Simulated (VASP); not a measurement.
# Cr (Fd-3m) in VASP: further runs

Runs on Cr. Level: PBE. Tasks: single point.

Program: VASP 6.6.1. These are calculated values, not measurements. Logs are shortened: lines on timing, memory, paths and dates and some standing lists are left out, and cuts for length are marked.

### Step 1. The cell of the first run

It takes space group Fd-3m (No. 227, cubic). The conventional cell has a = 5.062 Å, b = 5.062 Å, c = 5.062 Å, α = 90.00°, β = 90.00°, γ = 90.00°. Within 2.9 Å of Cr (site symmetry -43m) lie 4 Cr at 2.19 Å.

This isn't the form of Cr at room conditions, which is bcc.

### Step 2. Single point, PBE

Contents of INCAR:

```
PREC = Accurate
ENCUT = 500
EDIFF = 1E-6
ISMEAR = -1
SIGMA = 0.06122561905347299
LREAL = F
LASPH = T
NELM = 120
ALGO = Normal
ISIF = 2
LWAVE = F
LCHARG = F
GGA = PE
NBANDS = 19
GGA_COMPAT = F
```

Contents of KPOINTS:

```
Automatic mesh
0
Gamma
  37 37 37
```

Contents of POSCAR:

```
Cr
1.0
    0.0000000000      2.5311705749      2.5311705749
    2.5311705749      0.0000000000      2.5311705749
    2.5311705749      2.5311705749      0.0000000000
Cr
2
Direct
    0.0000000000      0.0000000000      0.0000000000
    0.2500000000      0.2500000000      0.2500000000
```

Potentials or basis: VASP PAW PBE potentials, release 64 (Cr_pv).

Started as:

```console
> cat potpaw_PBE.64/Cr_pv/POTCAR > POTCAR
> mpirun -np 1 vasp_std > vasp.out
```

OUTCAR:

```text
PREC = Accurate
   ENCUT = 500
   EDIFF = 1E-6
   ISMEAR = -1
   LREAL = F
   LASPH = T
   NELM = 120
   ISIF = 2
   GGA = PE

 ion  position               nearest neighbor table
   1  0.000  0.000  0.000-   2 2.19   2 2.19   2 2.19   2 2.19
   2  0.250  0.250  0.250-   1 2.19   1 2.19   1 2.19   1 2.19

  LATTYP: Found a face centered cubic cell.
 ALAT       =     5.0623411498

  Lattice vectors:

 A1 = (   0.0000000000,   2.5311705749,   2.5311705749)
 A2 = (   2.5311705749,   0.0000000000,   2.5311705749)
 A3 = (   2.5311705749,   2.5311705749,   0.0000000000)

Analysis of symmetry for initial positions (statically):
=====================================================================
 Subroutine PRICEL returns:
 Original cell was already a primitive cell.

 Routine SETGRP: Setting up the symmetry group for a
 face centered cubic supercell.

 Subroutine GETGRP returns: Found 48 space group operations
 (whereof 24 operations were pure point group operations)
 out of a pool of 48 trial point group operations.

The static configuration has the point symmetry T_d .
 The point group associated with its full space group is O_h .

Analysis of symmetry for dynamics (positions and initial velocities):
=====================================================================
 Subroutine PRICEL returns:
 Original cell was already a primitive cell.

 Routine SETGRP: Setting up the symmetry group for a
 face centered cubic supercell.

 Subroutine GETGRP returns: Found 48 space group operations
 (whereof 24 operations were pure point group operations)
 out of a pool of 48 trial point group operations.

The dynamic configuration has the point symmetry T_d .
 The point group associated with its full space group is O_h .

 Subroutine INISYM returns: Found 48 space group operations
 (whereof 24 operations are pure point group operations),
 and found     1 'primitive' translations

----------------------------------------------------------------------------------------

                                     Primitive cell

  volume of cell :      32.4335

  direct lattice vectors                    reciprocal lattice vectors
     0.000000000  2.531170575  2.531170575    -0.197537062  0.197537062  0.197537062
     2.531170575  0.000000000  2.531170575     0.197537062 -0.197537062  0.197537062
     2.531170575  2.531170575  0.000000000     0.197537062  0.197537062 -0.197537062

  length of vectors
     3.579615756  3.579615756  3.579615756     0.342144229  0.342144229  0.342144229

  position of ions in fractional coordinates (direct lattice)
     0.000000000  0.000000000  0.000000000
     0.250000000  0.250000000  0.250000000

  ion indices of the primitive-cell ions
   primitive index   ion index
                 1           1
                 2           2

----------------------------------------------------------------------------------------

 KPOINTS: Automatic mesh

Automatic generation of k-mesh.
 Grid dimensions read from file:
 generate k-points for:   37   37   37

 Generating k-lattice:

  Cartesian coordinates                     Fractional coordinates (reciprocal lattice)
    -0.005338840  0.005338840  0.005338840     0.027027027  0.000000000  0.000000000
     0.005338840 -0.005338840  0.005338840     0.000000000  0.027027027  0.000000000
     0.005338840  0.005338840 -0.005338840     0.000000000  0.000000000  0.027027027

  Length of vectors
     0.009247141  0.009247141  0.009247141

  Shift w.r.t. Gamma in fractional coordinates (k-lattice)
     0.000000000  0.000000000  0.000000000

 Subroutine IBZKPT returns following result:
 ===========================================

 Found   1330 irreducible k-points:

 Following reciprocal coordinates:
            Coordinates               Weight
  0.000000  0.000000  0.000000      1.000000
  0.027027  0.000000  0.000000      8.000000
  0.054054  0.000000  0.000000      8.000000
  0.081081  0.000000  0.000000      8.000000
  0.108108  0.000000  0.000000      8.000000
  0.135135  0.000000  0.000000      8.000000
[... 16 lines left out ...]
  0.108108  0.027027  0.000000     24.000000
  0.135135  0.027027  0.000000     24.000000
 [... further k-points ...]
   k-points           NKPTS =   1330   k-points in BZ     NKDIM =   1330   number of bands    NBANDS=     19
   number of dos      NEDOS =    301   number of ions     NIONS =      2
   total plane-waves  NPLWV =  21952
   dimension x,y,z NGX =    28 NGY =   28 NGZ =   28
   dimension x,y,z NGXF=    56 NGYF=   56 NGZF=   56
   ions per type =               2
   NGX,Y,Z   is equivalent  to a cutoff of  13.00, 13.00, 13.00 a.u.
   NGXF,Y,Z  is equivalent  to a cutoff of  26.01, 26.01, 26.01 a.u.
 SYSTEM =  unknown system
   PREC   = accura    normal or accurate (medium, high low for compatibility)
   ISTART =      0    job   : 0-new  1-cont  2-samecut
   ICHARG =      2    charge: 1-file 2-atom 10-const
   ISPIN  =      1    spin polarized calculation?
   LNONCOLLINEAR =      F non collinear calculations
   LSORBIT =      F    spin-orbit coupling
   LASPH  =      T    aspherical Exc in radial PAW
   ENCUT  =  500.0 eV  36.75 Ry    6.06 a.u.   6.53  6.53  6.53*2*pi/ulx,y,z
   NELM   =    120;   NELMIN=  2; NELMDL= -5     # of ELM steps
   EDIFF  = 0.1E-05   stopping-criterion for ELM
   LREAL  =      F    real-space projection
[... 7 lines left out ...]
   TEBEG  =    0.0;   TEEND  =   0.0 temperature during run
   PSTRESS=    0.0 pullay stress
   NELECT =      24.0000    total number of electrons
   NUPDOWN=      -1.0000    fix difference up-down
   EMIN   =  10.00;   EMAX   =-10.00  energy-range for DOS
   EFERMI =   0.00;   METHOD = LEGACY
   ISMEAR =    -1;   SIGMA  =   0.06  broadening in eV -4-tet -1-fermi 0-gaus
   EFERMI_NEDOS =   21; number of points for ismear=-14 and -15
   IALGO  =     38    algorithm
   IMIX   =      4    mixing-type and parameters
     AMIX     =   0.40;   BMIX     =  1.00
     AMIX_MAG =   1.60;   BMIX_MAG =  1.00
  volume/ion in A,a.u.               =      16.22       109.44
  Fermi-wavevector in a.u.,A,eV,Ry     =   1.480746  2.798204 29.832243  2.192608
  Thomas-Fermi vector in A             =   2.594742
   LORBIT       =      0    0 simple, 1 ext, 2 COOP (PROOUT), +10 PAW based schemes
   GGA     = PE    functional components
   LHFCALC =     F    Hartree Fock is set to
   AEXX    =    0.0000 exact exchange contribution
   IVDW    =     0    specifies the selected vdW correction
   LEPSILON=     F    determine dielectric tensor
   LRPA    =     F    only Hartree local field effects (RPA)
 non-spin polarized calculation
  energy-cutoff  :      500.00
  volume of cell :       32.43
 maximum number of plane-waves:       869
   NGX = 13   NGY = 13   NGZ = 13

 number of electron      24.0000021 magnetization

 Free energy of the ion-electron system (eV)
  ---------------------------------------------------
  ext. energy  EPLUGINS =         0.00000000
  ---------------------------------------------------
  free energy    TOTEN  =       -14.73828270 eV

  energy without entropy =      -14.68886834  energy(sigma->0) =      -14.71357552

 E-fermi :   6.4793     XC(G=0): -11.4208

 val. band max:        6.4788700382   @ k =   0.2703   0.1622   0.0270
 cond. band min:       6.4800187970   @ k =  -0.2432   0.1351   0.0541
 fundamental gap:      0.0011487587
 Fermi energy:         6.4792552372

 k-point     1 :       0.0000    0.0000    0.0000
  band No.  band energies     occupation
      1     -36.1946      2.00000
      2     -36.1946      2.00000
      3     -36.1946      2.00000
      4     -35.3523      2.00000
      5     -35.3523      2.00000
      6     -35.3523      2.00000
[... 11 lines left out ...]
     18      14.8679      0.00000
     19      14.8690      0.00000

 k-point     2 :       0.0270    0.0000    0.0000
  band No.  band energies     occupation
      1     -36.1954      2.00000
      2     -36.1954      2.00000
      3     -36.1946      2.00000
      4     -35.3525      2.00000
      5     -35.3515      2.00000
      6     -35.3515      2.00000
[... 11 lines left out ...]
     18      14.8678      0.00000
     19      14.8689      0.00000

 k-point     3 :       0.0541    0.0000    0.0000
  band No.  band energies     occupation
      1     -36.1979      2.00000
      2     -36.1979      2.00000
      3     -36.1947      2.00000
      4     -35.3529      2.00000
      5     -35.3490      2.00000
      6     -35.3490      2.00000
[... 11 lines left out ...]
     18      14.8678      0.00000
     19      14.8688      0.00000

 k-point     4 :       0.0811    0.0000    0.0000
  band No.  band energies     occupation
      1     -36.2018      2.00000
      2     -36.2018      2.00000
      3     -36.1948      2.00000
      4     -35.3534      2.00000
      5     -35.3450      2.00000
      6     -35.3450      2.00000
[... 11 lines left out ...]
     18      14.8678      0.00000
     19      14.8689      0.00000

 k-point     5 :       0.1081    0.0000    0.0000
  band No.  band energies     occupation
      1     -36.2071      2.00000
      2     -36.2071      2.00000
      3     -36.1951      2.00000
      4     -35.3543      2.00000
      5     -35.3395      2.00000
      6     -35.3395      2.00000
[... 11 lines left out ...]
     18      14.8678      0.00000
     19      14.8689      0.00000
[... 334 lines left out ...]
      2     -36.1987      2.00000
      3     -36.1920      2.00000
      4     -35.3554      2.00000
      5     -35.3482      2.00000
      6     -35.3478      2.00000
[... 11 lines left out ...]
     18      14.8678      0.00000
     19      14.8689      0.00000

 k-point    22 :       0.0811    0.0270    0.0000
  band No.  band energies     occupation
      1     -36.2032      2.00000
      2     -36.2021      2.00000
      3     -36.1914      2.00000
      4     -35.3565      2.00000
      5     -35.3448      2.00000
      6     -35.3436      2.00000
[... 11 lines left out ...]
     18      14.8678      0.00000
     19      14.8689      0.00000

 k-point    23 :       0.1081    0.0270    0.0000
  band No.  band energies     occupation
      1     -36.2086      2.00000
      2     -36.2067      2.00000
      3     -36.1912      2.00000
      4     -35.3576      2.00000
      5     -35.3402      2.00000
      6     -35.3380      2.00000
[... 11 lines left out ...]
     18      14.8678      0.00000
     19      14.8689      0.00000

 k-point    24 :       0.1351    0.0270    0.0000
  band No.  band energies     occupation
      1     -36.2152      2.00000
      2     -36.2125      2.00000
      3     -36.1913      2.00000
      4     -35.3587      2.00000
      5     -35.3343      2.00000
      6     -35.3313      2.00000
[... 11 lines left out ...]
     18      14.8678      0.00000
     19      14.8688      0.00000

 [... further k-points ...]

------------------------ aborting loop because EDIFF is reached ----------------------------------------

  FORCE on cell =-STRESS in cart. coord.  units (eV):
  Direction    XX          YY          ZZ          XY          YZ          ZX
  --------------------------------------------------------------------------------------
  -------------------------------------------------------------------------------------
  Total        0.4585533      0.4585533      0.4585533      0.0000000      0.0000000      0.0000000
  in kB       22.6519808     22.6519808     22.6519808      0.0000000      0.0000000      0.0000000
  external PRESSURE =      22.6519808 kB  Pullay stress =       0.0000000 kB

 VOLUME and BASIS-vectors are now :
 -----------------------------------------------------------------------------
  energy-cutoff  :      500.00
  volume of cell :       32.43
      direct lattice vectors                 reciprocal lattice vectors
     0.000000000  2.531170575  2.531170575    -0.197537062  0.197537062  0.197537062
     2.531170575  0.000000000  2.531170575     0.197537062 -0.197537062  0.197537062
     2.531170575  2.531170575  0.000000000     0.197537062  0.197537062 -0.197537062

 POSITION                                       TOTAL-FORCE (eV/Angst)
 -----------------------------------------------------------------------------------
      0.00000      0.00000      0.00000         0.000000     -0.000000     -0.000000
      1.26559      1.26559      1.26559        -0.000000      0.000000      0.000000
 -----------------------------------------------------------------------------------
    total drift:                                0.000000      0.000000      0.000000

  FREE ENERGIE OF THE ION-ELECTRON SYSTEM (eV)
  ---------------------------------------------------
  free  energy   TOTEN  =       -14.7382827042 eV

  energy  without entropy=      -14.6888683385  energy(sigma->0) =      -14.71357552
```

Wall time 7.1 min (1 thread of AMD EPYC 9R45 (Zen 5), shared host); peak memory 0.65 GiB.

What came out:

- Free energy: -14.7383 eV
- Pressure: 2.3 GPa
- Band gap on the k mesh: zero (bands 12 and 13 overlap by 0.62 eV)

Levels at points of the mesh, in eV from the Fermi level:
| k point | band 8 | band 9 | band 10 | band 11 | band 12 | band 13 | band 14 | band 15 | band 16 | band 17 |
| --- | --- | --- | --- | --- | --- | --- | --- | --- | --- | --- |
| (0.00, 0.00, 0.00) | -1.58 | -1.58 | -1.08 | -1.08 | -1.08 | 1.09 | 1.09 | 1.09 | 3.20 | 3.20 |

Caveat: the run has no spin polarisation. Spin polarisation is off, so any magnetic state and its effect on volume and gap are missing.

### Step 3. Single point, PBE

This run uses another cell than the first one, of 17.54 Å³/atom.

Contents of INCAR:

```
  PREC = Accurate
  ENCUT = 500
  EDIFF = 1E-6
  ISMEAR = -1
  SIGMA = 0.06122561905347299
  LREAL = F
  LASPH = T
  NELM = 120
  ALGO = Normal
  ISIF = 2
  LWAVE = F
  LCHARG = T
  GGA = PE
  LELF = T
  LVHAR = T
  NBANDS = 19
  GGA_COMPAT = F
```

Contents of KPOINTS:

```
regular mesh
0
Gamma
  37 37 37
```

Contents of POSCAR:

```
Cr
1.0
    0.0000000000      2.5982524351      2.5982524351
    2.5982524351      0.0000000000      2.5982524351
    2.5982524351      2.5982524351      0.0000000000
Cr
2
Direct
    0.0000000000      0.0000000000      0.0000000000
    0.2500000000      0.2500000000      0.2500000000
```

Potentials or basis: VASP PAW PBE potentials, release 64 (Cr_pv).

Started as:

```console
> cat potpaw_PBE.64/Cr_pv/POTCAR > POTCAR
> mpirun -np 1 vasp_std > vasp.out
```

Run time: 13 min. Hardware: 1 thread of Intel Xeon Platinum 8488C (Sapphire Rapids), shared host; peak memory 0.71 GiB.

The run converged. Its results:

```
Free energy            : -14.7109 eV
Pressure               : -5.4 GPa
Band gap on the k mesh : zero (bands 12 and 13 overlap by 0.59 eV)
```

Levels at points of the mesh, in eV from the Fermi level:
| k point | band 10 | band 11 | band 12 | band 13 | band 14 | band 15 |
| --- | --- | --- | --- | --- | --- | --- |
| (0.00, 0.00, 0.00) | -0.97 | -0.97 | -0.97 | 1.03 | 1.03 | 1.03 |

Caveat: the cell stands under tension; the run has no spin polarisation. Spin polarisation is off, so any magnetic state and its effect on volume and gap are missing.
